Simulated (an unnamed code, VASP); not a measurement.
**Te4W in VASP and in the unnamed code**

Contents of INCAR:

```
ALGO = Normal
EDIFF = 1E-7
ENCUT = 520
GGA = PE
ISIF = 2
ISMEAR = 0
LASPH = True
LCHARG = False
LREAL = False
LWAVE = False
NBANDS = 27
NELM = 80
PREC = Accurate
SIGMA = 0.1
```

Contents of KPOINTS:

```
k-points
0
Gamma
  4 4 4
```

Contents of POSCAR:

```
Te4W
1.0
   -3.3974755000      3.3974755000      3.3974755000
    3.3974755000     -3.3974755000      3.3974755000
    3.3974755000      3.3974755000     -3.3974755000
Te W
4 1
Direct
    0.0000000000      0.0000000000      0.5000000000
    0.5000000000      0.0000000000      0.0000000000
    0.0000000000      0.5000000000      0.0000000000
    0.5000000000      0.5000000000      0.5000000000
    0.0000000000      0.0000000000      0.0000000000
```

Input for the unnamed code:

```yaml
crystal:
  lattice:
    - [-3.3974755, 3.3974755, 3.3974755]
    - [3.3974755, -3.3974755, 3.3974755]
    - [3.3974755, 3.3974755, -3.3974755]
  atoms:
    - { symbol: Te, position: [0.0, 0.0, 0.5] }
    - { symbol: Te, position: [0.5, 0.0, 0.0] }
    - { symbol: Te, position: [0.0, 0.5, 0.0] }
    - { symbol: Te, position: [0.5, 0.5, 0.5] }
    - { symbol: W, position: [0.0, 0.0, 0.0] }
basis:
  ecutwfc: 420
kpoints:
  mp_grid: { grid: [4, 4, 4] }
hamiltonian:
  xc: pbe
scf:
  occupations: { method: gaussian, width: 0.1 }
  lower_state_search: "off"
output:
  forces: true
  stress: true
  eigenvalues: true
```

Change from the starting cell: species swapped into the Hg4Pt type (Im-3m, No. 229).

Alike in both runs: task single point; functional PBE; k mesh 4 × 4 × 4; occupations gaussian, width 0.1 eV; no spin polarisation.

```csv
,VASP,unnamed code
version,VASP 6.6.1,unnamed code
potentials or method,"VASP PAW PBE potentials, release 64 (Te, W_sv)","scalar-relativistic, plane waves, PAW"
plane-wave cutoff (eV),520,420
valence electrons in the cell,38,78
```

```tsv
	VASP	unnamed code	unnamed code less VASP
gap on the k mesh at the Fermi level (eV)	none	none	-
pressure (GPa)	-2.5	-2.5	+0.03
```

A gap of «none» marks a metal or a gap that the smearing closes. With one functional, cell and mesh, what is left measures potentials, basis and numerics. VASP's potentials hold 38 valence electrons a cell and the unnamed code's 78, so a difference there can come from the potentials and not from the codes.

Spin-orbit coupling is off throughout.

Time and hardware:

- unnamed code: 7 s of wall time on 1 thread of an Arm Neoverse N1, started by `dft run input.yaml --threads 1 --pin off --max-ram 2560MiB --backend cpu --events-out ev --progress --plain --runs-dir out`.

Each time is that of a single run on a shared host, so it is rough. A time includes anything else that the run computed. The unnamed code was a development build. These times show the scale of the cost.
